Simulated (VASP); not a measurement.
# ScZn3B2 (P1) in VASP: single point with r2SCAN

Aim: the single point of ScZn3B2 with r2SCAN.

Everything below comes from runs of VASP 6.6.1. Logs are shortened: lines on timing, memory, paths and dates and some standing lists are left out, and cuts for length are marked.

### 1 The cell of the first run

The typed cell holds 6 atoms: a = 5.356 Å, b = 5.393 Å, c = 2.995 Å, α = 90.53°, β = 90.15°, γ = 118.83°.

### 2 Single point, r2SCAN

The input, POSCAR:

```
ScZn3B2
1.0
    5.3553766900      0.0439797600     -0.0067327300
   -2.6396013300      4.7027225100     -0.0245746000
   -0.0037851200     -0.0181375200      2.9950247800
Sc Zn B
1 3 2
Direct
    0.9861370000      0.9748420000      0.9917480000
    0.4918780000      0.9820200000      0.4831480000
    0.5026970000      0.4966070000      0.4927990000
    0.0145470000      0.4943480000      0.4778790000
    0.3348930000      0.6579940000      0.0188620000
    0.6815130000      0.3454120000      0.0117930000
```

The input, INCAR.step1:

```
SYSTEM = ScZn3B2
PREC = Accurate ; ENCUT = 520
ISMEAR = -1 ; SIGMA = 0.0991
LREAL = .FALSE. ; LASPH = .TRUE.
NELM = 100 ; NBANDS = 36
GGA = PE ; ALGO = Normal
EDIFF = 1E-4 ; LWAVE = .TRUE.
LCHARG = .FALSE.
```

The input, INCAR.step2:

```
SYSTEM = ScZn3B2
PREC = Accurate ; ENCUT = 520
EDIFF = 1E-7 ; ISMEAR = -1
SIGMA = 0.0991 ; LREAL = .FALSE.
LASPH = .TRUE. ; NELM = 100
ALGO = Normal ; ISIF = 2
LWAVE = .FALSE. ; LCHARG = .TRUE.
METAGGA = R2SCAN ; LMIXTAU = .TRUE.
LELF = .TRUE. ; LVHAR = .TRUE.
NBANDS = 36 ; ISTART = 1
```

The input, KPOINTS:

```
Automatic mesh
0
Gamma
  4 4 6
  0 0.5 0.5
```

Potentials or basis: VASP PAW PBE potentials, release 64 (Sc_sv, Zn, B).

Command:

```
$ cat potpaw_PBE.64/Sc_sv/POTCAR potpaw_PBE.64/Zn/POTCAR potpaw_PBE.64/B/POTCAR > POTCAR
$ cp INCAR.step1 INCAR
$ mpirun -np 1 vasp_std > vasp.out
$ cp INCAR.step2 INCAR
$ mpirun -np 1 vasp_std > vasp.out
```

OUTCAR:

```text
SYSTEM = ScZn3B2
   PREC = Accurate
   ENCUT = 520
   EDIFF = 1E-7
   ISMEAR = -1
   LREAL = .FALSE.
   LASPH = .TRUE.
   NELM = 100
   ISIF = 2
   METAGGA = R2SCAN
   ISTART = 1

 ion  position               nearest neighbor table
   1  0.986  0.975  0.992-   3 3.01   3 3.04   2 3.05   4 3.05   2 3.06   2 3.07   4 3.07   4 3.08
                             2 3.10   4 3.15   3 3.20   3 3.22
   2  0.492  0.982  0.483-   5 2.06   5 2.23   6 2.24   6 2.32   4 2.64   3 2.65   3 2.75   4 2.83
                             1 3.05   1 3.06   1 3.07   1 3.10
   3  0.503  0.497  0.493-   5 2.09   6 2.10   6 2.18   5 2.19   4 2.61   2 2.65   2 2.75   4 2.75
                             1 3.01   1 3.04   1 3.20   1 3.22
   4  0.015  0.494  0.478-   5 2.05   6 2.09   5 2.20   6 2.25   3 2.61   2 2.64   3 2.75   2 2.83
                             1 3.05   1 3.07   1 3.08   1 3.15
   5  0.335  0.658  0.019-   4 2.05   2 2.06   3 2.09   3 2.19   4 2.20   2 2.23
   6  0.682  0.345  0.012-   4 2.09   3 2.10   3 2.18   2 2.24   4 2.25   2 2.32

  LATTYP: Found a triclinic cell.
 ALAT       =     5.4687839960
 B/A-ratio  =     0.9792965876
 C/A-ratio  =     0.5476687492
 COS(alpha) =     0.0025705879
 COS(beta)  =     0.0116083929
 COS(gamma) =     0.5037135900

  Lattice vectors:

 A1 = (   2.7157753600,   4.7467022700,  -0.0313073300)
 A2 = (   5.3553766900,   0.0439797600,  -0.0067327300)
 A3 = (   0.0037851200,   0.0181375200,  -2.9950247800)

Analysis of symmetry for initial positions (statically):
=====================================================================
 Subroutine PRICEL returns:
 Original cell was already a primitive cell.

 Routine SETGRP: Setting up the symmetry group for a
 triclinic supercell.

 Subroutine GETGRP returns: Found  1 space group operations
 (whereof  1 operations were pure point group operations)
 out of a pool of  2 trial point group operations.

The static configuration has the point symmetry C_1 .

Analysis of symmetry for dynamics (positions and initial velocities):
=====================================================================
 Subroutine PRICEL returns:
 Original cell was already a primitive cell.

 Routine SETGRP: Setting up the symmetry group for a
 triclinic supercell.

 Subroutine GETGRP returns: Found  1 space group operations
 (whereof  1 operations were pure point group operations)
 out of a pool of  2 trial point group operations.

The dynamic configuration has the point symmetry C_1 .

 Subroutine INISYM returns: Found  1 space group operations
 (whereof  1 operations are pure point group operations),
 and found     1 'primitive' translations

----------------------------------------------------------------------------------------

                                     Primitive cell

  volume of cell :      75.7741

  direct lattice vectors                    reciprocal lattice vectors
     5.355376690  0.043979760 -0.006732730     0.185872505  0.104333311  0.000866736
    -2.639601330  4.702722510 -0.024574600    -0.001736719  0.211674663  0.001279682
    -0.003785120 -0.018137520  2.995024780     0.000403586  0.001971359  0.333899502

  length of vectors
     5.355561506  5.392930381  2.995082091     0.213154355  0.211685655  0.333905566

  position of ions in fractional coordinates (direct lattice)
     0.986137000  0.974842000  0.991748000
     0.491878000  0.982020000  0.483148000
     0.502697000  0.496607000  0.492799000
     0.014547000  0.494348000  0.477879000
     0.334893000  0.657994000  0.018862000
     0.681513000  0.345412000  0.011793000

  ion indices of the primitive-cell ions
   primitive index   ion index
                 1           1
                 2           2
                 3           3
                 4           4
                 5           5
                 6           6

----------------------------------------------------------------------------------------

 KPOINTS: Automatic mesh

Automatic generation of k-mesh.
 Grid dimensions read from file:
 generate k-points for:    4    4    6

 Generating k-lattice:

  Cartesian coordinates                     Fractional coordinates (reciprocal lattice)
     0.046468126  0.026083328  0.000216684     0.250000000  0.000000000  0.000000000
    -0.000434180  0.052918666  0.000319921    -0.000000000  0.250000000  0.000000000
     0.000067264  0.000328560  0.055649917     0.000000000 -0.000000000  0.166666667

  Length of vectors
     0.053288589  0.052921414  0.055650928

  Shift w.r.t. Gamma in fractional coordinates (k-lattice)
     0.000000000  0.500000000  0.500000000

 Subroutine IBZKPT returns following result:
 ===========================================

 Found     48 irreducible k-points:

 Following reciprocal coordinates:
            Coordinates               Weight
 -0.000000  0.125000  0.083333      2.000000
  0.250000  0.125000  0.083333      2.000000
  0.500000  0.125000  0.083333      2.000000
 -0.250000  0.125000  0.083333      2.000000
  0.000000  0.375000  0.083333      2.000000
  0.250000  0.375000  0.083333      2.000000
[... 16 lines left out ...]
  0.500000  0.375000  0.250000      2.000000
 -0.250000  0.375000  0.250000      2.000000
 [... further k-points ...]
   k-points           NKPTS =     48   k-points in BZ     NKDIM =     48   number of bands    NBANDS=     36
   number of dos      NEDOS =    301   number of ions     NIONS =      6
   total plane-waves  NPLWV =  38400
   dimension x,y,z NGX =    40 NGY =   40 NGZ =   24
   dimension x,y,z NGXF=    80 NGYF=   80 NGZF=   48
   ions per type =               1   3   2
   NGX,Y,Z   is equivalent  to a cutoff of  12.42, 12.33, 13.32 a.u.
   NGXF,Y,Z  is equivalent  to a cutoff of  24.83, 24.66, 26.64 a.u.
 SYSTEM =  ScZn3B2
   PREC   = accura    normal or accurate (medium, high low for compatibility)
   ISTART =      1    job   : 0-new  1-cont  2-samecut
   ICHARG =      0    charge: 1-file 2-atom 10-const
   ISPIN  =      1    spin polarized calculation?
   LNONCOLLINEAR =      F non collinear calculations
   LSORBIT =      F    spin-orbit coupling
   LASPH  =      T    aspherical Exc in radial PAW
   ENCUT  =  520.0 eV  38.22 Ry    6.18 a.u.   9.96 10.03  5.57*2*pi/ulx,y,z
   NELM   =    100;   NELMIN=  2; NELMDL=  0     # of ELM steps
   EDIFF  = 0.1E-06   stopping-criterion for ELM
   LREAL  =      F    real-space projection
   EDIFFG = 0.1E-05   stopping-criterion for IOM
   NSW    =      0    number of steps for IOM
   IBRION =     -1    ionic relax: 0-MD 1-quasi-New 2-CG
   NFREE  =      0    steps in history (QN), initial steepest desc. (CG)
   ISIF   =      2    stress and relaxation
   ISYM   =      2    0-nonsym 1-usesym 2-fastsym
   POTIM  = 0.5000    time-step for ionic-motion
   TEBEG  =    0.0;   TEEND  =   0.0 temperature during run
   PSTRESS=    0.0 pullay stress
   NELECT =      53.0000    total number of electrons
   NUPDOWN=      -1.0000    fix difference up-down
   EMIN   =  10.00;   EMAX   =-10.00  energy-range for DOS
   EFERMI =   0.00;   METHOD = LEGACY
   ISMEAR =    -1;   SIGMA  =   0.10  broadening in eV -4-tet -1-fermi 0-gaus
   EFERMI_NEDOS =   21; number of points for ismear=-14 and -15
   IALGO  =     38    algorithm
   IMIX   =      4    mixing-type and parameters
     AMIX     =   0.40;   BMIX     =  1.00
     AMIX_MAG =   1.60;   BMIX_MAG =  1.00
  volume/ion in A,a.u.               =      12.63        85.22
  Fermi-wavevector in a.u.,A,eV,Ry     =   1.453204  2.746157 28.732797  2.111801
  Thomas-Fermi vector in A             =   2.570497
   LORBIT       =      0    0 simple, 1 ext, 2 COOP (PROOUT), +10 PAW based schemes
   METAGGA = R2SCAN    functional components
   LHFCALC =     F    Hartree Fock is set to
   AEXX    =    0.0000 exact exchange contribution
   IVDW    =     0    specifies the selected vdW correction
   LEPSILON=     F    determine dielectric tensor
   LRPA    =     F    only Hartree local field effects (RPA)
 non-spin polarized calculation
  energy-cutoff  :      520.00
  volume of cell :       75.77
 maximum number of plane-waves:      2059
   NGX = 19   NGY = 21   NGZ = 11

 number of electron      52.9999996 magnetization

 Free energy of the ion-electron system (eV)
  ---------------------------------------------------
  ext. energy  EPLUGINS =         0.00000000
  ---------------------------------------------------
  free energy    TOTEN  =       -50.31345235 eV

  energy without entropy =      -50.22553223  energy(sigma->0) =      -50.26949229

 E-fermi :   4.9734     XC(G=0): -12.6801

 val. band max:        4.9346103882   @ k =  -0.0000   0.1250   0.0833
 cond. band min:       4.9959678885   @ k =  -0.2500   0.1250   0.2500
 fundamental gap:      0.0613575003
 Fermi energy:         4.9734423674

 k-point     1 :      -0.0000    0.1250    0.0833
  band No.  band energies     occupation
      1     -47.0721      2.00000
      2     -24.8258      2.00000
      3     -24.8014      2.00000
      4     -24.4098      2.00000
      5      -8.1169      2.00000
      6      -4.8151      2.00000
[... 28 lines left out ...]
     35       9.9347      0.00000
     36      13.7188      0.00000

 k-point     2 :       0.2500    0.1250    0.0833
  band No.  band energies     occupation
      1     -47.0721      2.00000
      2     -24.8271      2.00000
      3     -24.8023      2.00000
      4     -24.4098      2.00000
      5      -7.6448      2.00000
      6      -5.7090      2.00000
[... 28 lines left out ...]
     35       9.8628      0.00000
     36      13.3980      0.00000

 k-point     3 :       0.5000    0.1250    0.0833
  band No.  band energies     occupation
      1     -47.0721      2.00000
      2     -24.8273      2.00000
      3     -24.8033      2.00000
      4     -24.4097      2.00000
      5      -7.2389      2.00000
      6      -6.2795      2.00000
[... 28 lines left out ...]
     35      10.5311      0.00000
     36      13.1887      0.00000

 k-point     4 :      -0.2500    0.1250    0.0833
  band No.  band energies     occupation
      1     -47.0721      2.00000
      2     -24.8259      2.00000
      3     -24.8023      2.00000
      4     -24.4097      2.00000
      5      -7.9313      2.00000
      6      -5.2232      2.00000
[... 28 lines left out ...]
     35       9.9334      0.00000
     36      13.4978      0.00000

 k-point     5 :       0.0000    0.3750    0.0833
  band No.  band energies     occupation
      1     -47.0721      2.00000
      2     -24.8276      2.00000
      3     -24.8022      2.00000
      4     -24.4097      2.00000
      5      -7.5769      2.00000
      6      -5.7767      2.00000
[... 655 lines left out ...]
 k-point    22 :       0.2500    0.3750    0.2500
  band No.  band energies     occupation
      1     -47.0469      2.00000
      2     -24.8019      2.00000
      3     -24.7774      2.00000
      4     -24.6254      2.00000
      5      -6.4366      2.00000
      6      -5.7627      2.00000
[... 28 lines left out ...]
     35      11.1340      0.00000
     36      11.7631      0.00000

 k-point    23 :       0.5000    0.3750    0.2500
  band No.  band energies     occupation
      1     -47.0469      2.00000
      2     -24.8012      2.00000
      3     -24.7781      2.00000
      4     -24.6255      2.00000
      5      -6.4929      2.00000
      6      -5.7288      2.00000
[... 28 lines left out ...]
     35      10.4823      0.00000
     36      11.8625      0.00000

 k-point    24 :      -0.2500    0.3750    0.2500
  band No.  band energies     occupation
      1     -47.0469      2.00000
      2     -24.8011      2.00000
      3     -24.7775      2.00000
      4     -24.6256      2.00000
      5      -6.8306      2.00000
      6      -5.4559      2.00000
[... 28 lines left out ...]
     35      10.6375      0.00000
     36      10.9794      0.00000

 [... further k-points ...]

------------------------ aborting loop because EDIFF is reached ----------------------------------------

  FORCE on cell =-STRESS in cart. coord.  units (eV):
  Direction    XX          YY          ZZ          XY          YZ          ZX
  --------------------------------------------------------------------------------------
  -------------------------------------------------------------------------------------
  Total        1.4226927     -0.5545151      7.3260956     -0.0606882      0.4587152     -0.0866875
  in kB       30.0815924    -11.7247373    154.9038758     -1.2831994      9.6991312     -1.8329306
  external PRESSURE =      57.7535770 kB  Pullay stress =       0.0000000 kB

 VOLUME and BASIS-vectors are now :
 -----------------------------------------------------------------------------
  energy-cutoff  :      520.00
  volume of cell :       75.77
      direct lattice vectors                 reciprocal lattice vectors
     5.355376690  0.043979760 -0.006732730     0.185872505  0.104333311  0.000866736
    -2.639601330  4.702722510 -0.024574600    -0.001736719  0.211674663  0.001279682
    -0.003785120 -0.018137520  2.995024780     0.000403586  0.001971359  0.333899502

 POSITION                                       TOTAL-FORCE (eV/Angst)
 -----------------------------------------------------------------------------------
      2.70419      4.60979      2.93971         0.048660      0.157662      0.094460
      0.04022      4.63104      1.41960        -0.001913      1.137488      0.576286
      1.37942      2.34858      1.46036         0.200740     -0.384011      0.540437
     -1.22879      2.31675      1.41901        -0.501231     -0.451850      0.856774
      0.05656      3.10875      0.03807         0.132321      0.211583     -1.261867
      2.73796      1.65414      0.02224         0.121423     -0.670871     -0.806090
 -----------------------------------------------------------------------------------
    total drift:                               -0.037376      0.015308     -0.002730

  FREE ENERGIE OF THE ION-ELECTRON SYSTEM (eV)
  ---------------------------------------------------
  free  energy   TOTEN  =       -50.3134523512 eV

  energy  without entropy=      -50.2255322322  energy(sigma->0) =      -50.26949229
```

It took 6 min on 1 thread of AMD EPYC 9R45 (Zen 5), shared host; peak memory 0.25 GiB.

Results:

```
Free energy            : -50.3135 eV
Pressure               : 5.8 GPa
Largest force          : 1.286 eV/Å
Band gap on the k mesh : zero (an odd number of electrons rules out a gap without spin polarisation)
```

Forces in eV/Å, atoms in the order of the input:
```
Sc   0.049  0.158  0.094
Zn  -0.002  1.137  0.576
Zn   0.201 -0.384  0.540
Zn  -0.501 -0.452  0.857
B    0.132  0.212 -1.262
B    0.121 -0.671 -0.806
```

Caveat: the cell stands under pressure; the PAW data sets were made with another functional, which shifts forces and pressure a little.
